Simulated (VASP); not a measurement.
# C (R-3m) in VASP: a series of runs

C is run at these levels: PBE+D3(BJ); tasks: phonons, elastic constants.

All numbers are computed with VASP 6.6.1; they aren't measurements. Logs are shortened: lines on timing, memory, paths and dates and some standing lists are left out, and cuts for length are marked.

## Step 1: The cell of the first run

Symmetry: R-3m, No. 166, trigonal system. The conventional cell has a = 2.418 Å, b = 2.418 Å, c = 7.897 Å, α = 90.00°, β = 90.00°, γ = 120.00°. Within 1.9 Å of C (site symmetry 3m) lie 3 C at 1.40 Å.

## Step 2: Phonons, PBE+D3(BJ)

The input, INCAR:

```
SYSTEM = C
PREC     = Accurate       ! precision mode
ENCUT    = 520            ! plane-wave cutoff, eV
EDIFF    = 1E-8           ! SCF threshold, eV
ISMEAR   = 0              ! smearing method
SIGMA    = 0.01           ! smearing width, eV
LREAL    = .FALSE.        ! projectors in reciprocal space
LASPH    = .TRUE.         ! aspherical terms in the spheres
NELM     = 80             ! most SCF steps
ALGO     = Normal         ! electronic algorithm
ISIF     = 2              ! what is computed and relaxed
LWAVE    = .FALSE.        ! write WAVECAR
LCHARG   = .FALSE.        ! write CHGCAR
GGA      = PE             ! functional
IVDW     = 12             ! dispersion correction
IBRION   = 6              ! ionic algorithm
NFREE    = 2            
POTIM    = 0.015          ! step
NSW      = 1              ! ionic steps
```

The input, KPOINTS:

```
regular mesh
0
G
  18 18 18
  0 0 0
```

The input, POSCAR:

```
C
1.0
    1.2091016376      0.6980751559      2.6323855588
   -1.2091016376      0.6980751559      2.6323855588
    0.0000000000     -1.3961503118      2.6323855588
C
2
Direct
    0.1656371602      0.1656371602      0.1656371602
    0.8343628398      0.8343628398      0.8343628398
```

Potentials or basis: VASP PAW PBE potentials, release 64 (C).

Run with:

```console
> cat potpaw_PBE.64/C/POTCAR > POTCAR
> mpirun -np 1 vasp_std > vasp.out
```

OUTCAR:

```text
SYSTEM = C
   PREC = Accurate
   ENCUT = 520
   EDIFF = 1E-8
   ISMEAR = 0
   LREAL = .FALSE.
   LASPH = .TRUE.
   NELM = 80
   ISIF = 2
   GGA = PE
   IVDW = 12
   IBRION = 6
   NFREE = 2
   POTIM = 0.015
   NSW = 1
 IVDW          = 12

 ion  position               nearest neighbor table
   1  0.166  0.166  0.166-   2 1.40   2 1.40   2 1.40
   2  0.834  0.834  0.834-   1 1.40   1 1.40   1 1.40

  LATTYP: Found a trigonal (rhomboedric) cell.
 ALAT       =     2.9797129767
 COS(alpha) =     0.6706886118

  Lattice vectors:

 A1 = (   1.2091016376,   0.6980751559,   2.6323855588)
 A2 = (  -1.2091016376,   0.6980751559,   2.6323855588)
 A3 = (   0.0000000000,  -1.3961503118,   2.6323855588)

Analysis of symmetry for initial positions (statically):
=====================================================================
 Subroutine PRICEL returns:
 Original cell was already a primitive cell.

 Routine SETGRP: Setting up the symmetry group for a
 trigonal (rhombohedral) supercell.

 Subroutine GETGRP returns: Found 12 space group operations
 (whereof 12 operations were pure point group operations)
 out of a pool of 12 trial point group operations.

The static configuration has the point symmetry D_3d.

Analysis of symmetry for dynamics (positions and initial velocities):
=====================================================================
 Subroutine PRICEL returns:
 Original cell was already a primitive cell.

 Routine SETGRP: Setting up the symmetry group for a
 trigonal (rhombohedral) supercell.

 Subroutine GETGRP returns: Found 12 space group operations
 (whereof 12 operations were pure point group operations)
 out of a pool of 12 trial point group operations.

The dynamic configuration has the point symmetry D_3d.

 Subroutine INISYM returns: Found 12 space group operations
 (whereof 12 operations are pure point group operations),
 and found     1 'primitive' translations

----------------------------------------------------------------------------------------

                                     Primitive cell

  volume of cell :      13.3311

  direct lattice vectors                    reciprocal lattice vectors
     1.209101638  0.698075156  2.632385559     0.413530165  0.238751752  0.126627854
    -1.209101638  0.698075156  2.632385559    -0.413530165  0.238751752  0.126627854
     0.000000000 -1.396150312  2.632385559     0.000000000 -0.477503504  0.126627854

  length of vectors
     2.979712977  2.979712977  2.979712977     0.494008310  0.494008310  0.494008310

  position of ions in fractional coordinates (direct lattice)
     0.165637160  0.165637160  0.165637160
     0.834362840  0.834362840  0.834362840

  ion indices of the primitive-cell ions
   primitive index   ion index
                 1           1
                 2           2

----------------------------------------------------------------------------------------

 KPOINTS: regular mesh

Automatic generation of k-mesh.
 Grid dimensions read from file:
 generate k-points for:   18   18   18

 Generating k-lattice:

  Cartesian coordinates                     Fractional coordinates (reciprocal lattice)
     0.022973898  0.013263986  0.007034881     0.055555556  0.000000000  0.000000000
    -0.022973898  0.013263986  0.007034881     0.000000000  0.055555556  0.000000000
     0.000000000 -0.026527972  0.007034881     0.000000000  0.000000000  0.055555556

  Length of vectors
     0.027444906  0.027444906  0.027444906

  Shift w.r.t. Gamma in fractional coordinates (k-lattice)
     0.000000000  0.000000000  0.000000000

 Subroutine IBZKPT returns following result:
 ===========================================

 Found    580 irreducible k-points:

 Following reciprocal coordinates:
            Coordinates               Weight
  0.000000  0.000000  0.000000      1.000000
  0.055556 -0.000000 -0.000000      6.000000
  0.111111 -0.000000 -0.000000      6.000000
  0.166667 -0.000000 -0.000000      6.000000
  0.222222 -0.000000 -0.000000      6.000000
  0.277778 -0.000000 -0.000000      6.000000
[... 16 lines left out ...]
 -0.277778  0.055556  0.000000     12.000000
 -0.222222  0.055556  0.000000     12.000000
 [... further k-points ...]
   k-points           NKPTS =    580   k-points in BZ     NKDIM =    580   number of bands    NBANDS=      8
   number of dos      NEDOS =    301   number of ions     NIONS =      2
   total plane-waves  NPLWV =  13824
   dimension x,y,z NGX =    24 NGY =   24 NGZ =   24
   dimension x,y,z NGXF=    48 NGYF=   48 NGZF=   48
   ions per type =               2
   NGX,Y,Z   is equivalent  to a cutoff of  13.39, 13.39, 13.39 a.u.
   NGXF,Y,Z  is equivalent  to a cutoff of  26.78, 26.78, 26.78 a.u.
 SYSTEM =  C
   PREC   = accura    normal or accurate (medium, high low for compatibility)
   ISTART =      0    job   : 0-new  1-cont  2-samecut
   ICHARG =      2    charge: 1-file 2-atom 10-const
   ISPIN  =      1    spin polarized calculation?
   LNONCOLLINEAR =      F non collinear calculations
   LSORBIT =      F    spin-orbit coupling
   LASPH  =      T    aspherical Exc in radial PAW
   ENCUT  =  520.0 eV  38.22 Ry    6.18 a.u.   5.54  5.54  5.54*2*pi/ulx,y,z
   NELM   =     80;   NELMIN=  2; NELMDL= -5     # of ELM steps
   EDIFF  = 0.1E-07   stopping-criterion for ELM
   LREAL  =      F    real-space projection
   EDIFFG = 0.1E-06   stopping-criterion for IOM
   NSW    =     61    number of steps for IOM
   IBRION =      6    ionic relax: 0-MD 1-quasi-New 2-CG
   NFREE  =      2    steps in history (QN), initial steepest desc. (CG)
   ISIF   =      2    stress and relaxation
   ISYM   =      2    0-nonsym 1-usesym 2-fastsym
   POTIM  = 0.0150    time-step for ionic-motion
   TEBEG  =    0.0;   TEEND  =   0.0 temperature during run
   PSTRESS=    0.0 pullay stress
   NELECT =       8.0000    total number of electrons
   NUPDOWN=      -1.0000    fix difference up-down
   EMIN   =  10.00;   EMAX   =-10.00  energy-range for DOS
   EFERMI =   0.00;   METHOD = LEGACY
   ISMEAR =     0;   SIGMA  =   0.01  broadening in eV -4-tet -1-fermi 0-gaus
   EFERMI_NEDOS =   21; number of points for ismear=-14 and -15
   IALGO  =     38    algorithm
   IMIX   =      4    mixing-type and parameters
     AMIX     =   0.40;   BMIX     =  1.00
     AMIX_MAG =   1.60;   BMIX_MAG =  1.00
  volume/ion in A,a.u.               =       6.67        44.98
  Fermi-wavevector in a.u.,A,eV,Ry     =   1.380860  2.609447 25.943232  1.906774
  Thomas-Fermi vector in A             =   2.505698
   LORBIT       =      0    0 simple, 1 ext, 2 COOP (PROOUT), +10 PAW based schemes
   GGA     = PE    functional components
   LHFCALC =     F    Hartree Fock is set to
   AEXX    =    0.0000 exact exchange contribution
   IVDW    =    12    specifies the selected vdW correction
   LEPSILON=     F    determine dielectric tensor
   LRPA    =     F    only Hartree local field effects (RPA)
 finite differences with symmetry
 non-spin polarized calculation
 Gauss-broadening in eV      SIGMA  =   0.01
  energy-cutoff  :      520.00
  volume of cell :       13.33
 maximum number of plane-waves:       379
 NGX is ok and might be reduce to    24
   NGX = 11   NGY = 11   NGZ = 11

--------------------------------------- Ionic step        1  -------------------------------------------

 number of electron       8.0000000 magnetization

 Free energy of the ion-electron system (eV)
  ---------------------------------------------------
  ext. energy  EPLUGINS =         0.00000000
  ---------------------------------------------------
  free energy    TOTEN  =       -18.02342404 eV

  energy without entropy =      -18.02342404  energy(sigma->0) =      -18.02342404

------------------------ aborting loop because EDIFF is reached ----------------------------------------

 Edisp (eV)   -0.39243

 E8    (eV) :    -0.1135
[... 151 lines left out ...]
--------------------------------------- Ionic step        5  -------------------------------------------

 number of electron       8.0000000 magnetization

 Free energy of the ion-electron system (eV)
  ---------------------------------------------------
  ext. energy  EPLUGINS =         0.00000000
  ---------------------------------------------------
  free energy    TOTEN  =       -18.02206478 eV

  energy without entropy =      -18.02206478  energy(sigma->0) =      -18.02206478

 E-fermi :   7.7770     XC(G=0): -12.1142

 val. band max:        7.6727627385   @ k =  -0.2778   0.2778   0.0000
 cond. band min:       8.0780593300   @ k =  -0.2222   0.3889   0.0556
 fundamental gap:      0.4052965915
 Fermi energy:         7.7769896148

 k-point     1 :       0.0000    0.0000    0.0000
  band No.  band energies     occupation
      1     -13.2043      2.00000
      2       2.8229      2.00000
      3       4.6672      2.00000
      4       4.6672      2.00000
      5      14.9900      0.00000
      6      16.3790      0.00000
      7      16.3790      0.00000
      8      19.1432      0.00000
[... 243 lines left out ...]
 k-point    24 :      -0.2222    0.0556    0.0000
  band No.  band energies     occupation
      1     -11.5428      2.00000
      2       0.1013      2.00000
      3       2.3672      2.00000
      4       4.2626      2.00000
      5      14.0799      0.00000
      6      16.9098      0.00000
      7      17.4623      0.00000
      8      21.3008      0.00000

 [... further k-points ...]

------------------------ aborting loop because EDIFF is reached ----------------------------------------

 Edisp (eV)   -0.39217

 E8    (eV) :    -0.1134
[... 25 lines left out ...]
  FREE ENERGIE OF THE ION-ELECTRON SYSTEM (eV)
  ---------------------------------------------------
  free  energy   TOTEN  =       -18.4142383462 eV

  energy  without entropy=      -18.4142383462  energy(sigma->0) =      -18.41423835

 INTERNAL STRAIN TENSORS FROM DISPLACED ATOMS
 ============================================

 INTERNAL STRAIN TENSOR FOR ION    1 for displacements in x,y,z  (eV/Angst):
          X           Y           Z          XY          YZ          ZX
  --------------------------------------------------------------------------------
  x     0.00000    -0.00000     0.00000    16.25431    -0.00000     1.13776
  y    16.25431   -16.25431    -0.00000     0.00000     1.13776     0.00000
  z    -0.57256    -0.57256     2.64301     0.00000    -0.00000     0.00000

 INTERNAL STRAIN TENSOR FOR ION    2 for displacements in x,y,z  (eV/Angst):
          X           Y           Z          XY          YZ          ZX
  --------------------------------------------------------------------------------
  x    -0.00000     0.00000    -0.00000   -16.25431     0.00000    -1.13776
  y   -16.25431    16.25431     0.00000     0.00000    -1.13776    -0.00000
  z     0.57256     0.57256    -2.64301     0.00000     0.00000     0.00000

 Eigenvectors and eigenvalues of the dynamical matrix
 ----------------------------------------------------

   1 f  =   50.075397 THz   314.632997 2PiTHz 1670.335441 cm-1   207.095107 meV
             X         Y         Z           dx          dy          dz
      0.000000  0.000000  1.308063     0.707107    0.000000    0.000000
      0.000000  0.000000  6.589094    -0.707107    0.000000    0.000000
[... 16 lines left out ...]
   5 f  =    0.000000 THz     0.000000 2PiTHz    0.000000 cm-1     0.000000 meV
             X         Y         Z           dx          dy          dz
      0.000000  0.000000  1.308063    -0.707107    0.000000    0.000000
      0.000000  0.000000  6.589094    -0.707107    0.000000    0.000000

   6 f/i=    0.000000 THz     0.000001 2PiTHz    0.000005 cm-1     0.000001 meV
             X         Y         Z           dx          dy          dz
      0.000000  0.000000  1.308063     0.000000   -0.000000   -0.707107
      0.000000  0.000000  6.589094     0.000000    0.000000   -0.707107

 ELASTIC MODULI CONTR FROM IONIC RELAXATION (kBar)
 Direction    XX          YY          ZZ          XY          YZ          ZX
 --------------------------------------------------------------------------------
 XX        -518.0371    512.6223     12.4978     -0.0000    -36.0718     -0.0000
 YY         512.6223   -518.0371     12.4978      0.0000     36.0718      0.0000
 ZZ          12.4978     12.4978    -57.6919      0.0000      0.0000      0.0000
 XY          -0.0000      0.0000      0.0000   -515.3297     -0.0000    -36.0717
 YZ         -36.0718     36.0718      0.0000     -0.0000     -2.5249     -0.0000
 ZX          -0.0000      0.0000      0.0000    -36.0717     -0.0000     -2.5249
 --------------------------------------------------------------------------------
```

It took 4.3 min on 1 thread of Intel Xeon Platinum 8488C (Sapphire Rapids), shared host; peak memory 0.56 GiB.

What came out:

* Highest phonon frequency at Γ: 1670 cm⁻¹
* Dispersion energy per atom: -0.196 eV

Phonon frequencies in cm⁻¹ (negative: imaginary):
```csv
q point,frequencies
"(0.000, 0.000, 0.000)",0 0 0 812 1670 1670
```

Caveat: the cell stands under pressure or tension, which shifts response properties.

## Step 3: Elastic constants, PBE+D3(BJ)

This run uses another cell than the first one, of 7.24 Å³/atom.

The input, INCAR:

```
PREC = Accurate
ENCUT = 600
EDIFF = 1E-8
ISMEAR = 0
SIGMA = 0.01
LREAL = F
LASPH = T
NELM = 100
ALGO = Normal
ISIF = 3
LWAVE = F
LCHARG = F
GGA = PE
IVDW = 12
IBRION = 6
NFREE = 2
POTIM = 0.015
NSW = 1
```

The input, KPOINTS:

```
Automatic mesh
0
Gamma
  12 12 12
```

The input, POSCAR:

```
C
1.0
    1.2188634539      0.7037111432      2.8140919742
   -1.2188634539      0.7037111432      2.8140919742
    0.0000000000     -1.4074222864      2.8140919742
C
2
Direct
    0.1662215358      0.1662215358      0.1662215358
    0.8337784642      0.8337784642      0.8337784642
```

Potentials or basis: VASP PAW PBE potentials, release 64 (C).

Run with:

```console
> cat potpaw_PBE.64/C/POTCAR > POTCAR
> mpirun -np 1 vasp_std > vasp.out
```

Wall time 12 min (1 thread of Intel Xeon Platinum 8488C (Sapphire Rapids), shared host); peak memory 0.36 GiB.

It converged, with:

```yaml
Voigt_bulk_modulus: 418 GPa
Highest_phonon_frequency_at_Γ: 1632 cm⁻¹
Dispersion_energy_per_atom: -0.189 eV
```

Phonon frequencies in cm⁻¹ (negative: imaginary):
```csv
q point,frequencies
"(0.000, 0.000, 0.000)",0 0 0 841 1632 1632
```

Elastic tensor in Voigt notation (GPa, in the Cartesian axes of the cell as first typed):
```
1428  325   16    7    0    0
 325 1428   16   -7    0    0
  16   16  197    0    0    0
   7   -7    0   21    0    0
   0    0    0    0   21    7
   0    0    0    0    7  552
```

Clamped-ion elastic tensor (GPa):
```
1469  284   15    8    0    0
 284 1469   15   -8    0    0
  15   15  198    0    0    0
   8   -8    0   21    0    0
   0    0    0    0   21    8
   0    0    0    0    8  593
```

Note on the elastic constants: the pressures along x, y and z are 18.2, 18.2 and 17.5 GPa, from the first "in kB" line of OUTCAR. By the convention of its IBRION = 6 tables, VASP leaves the pressure out of the nine constants of the upper-left block (C11, C12, …, C33). The slopes of stress against strain, which give the moduli and decide stability, include it. So each of those nine had the mean of the pressures along its two axes added, and the others, such as C44, are unchanged. For a stress that isn't hydrostatic this is approximate, and the constants may still be off by about 0.7 GPa. That makes C11 1428 GPa in place of 1410, and the Voigt bulk modulus 418 GPa in place of 400.

Caveat: the cell is under stress, which shifts elastic constants.

[end of part 1 of 2]
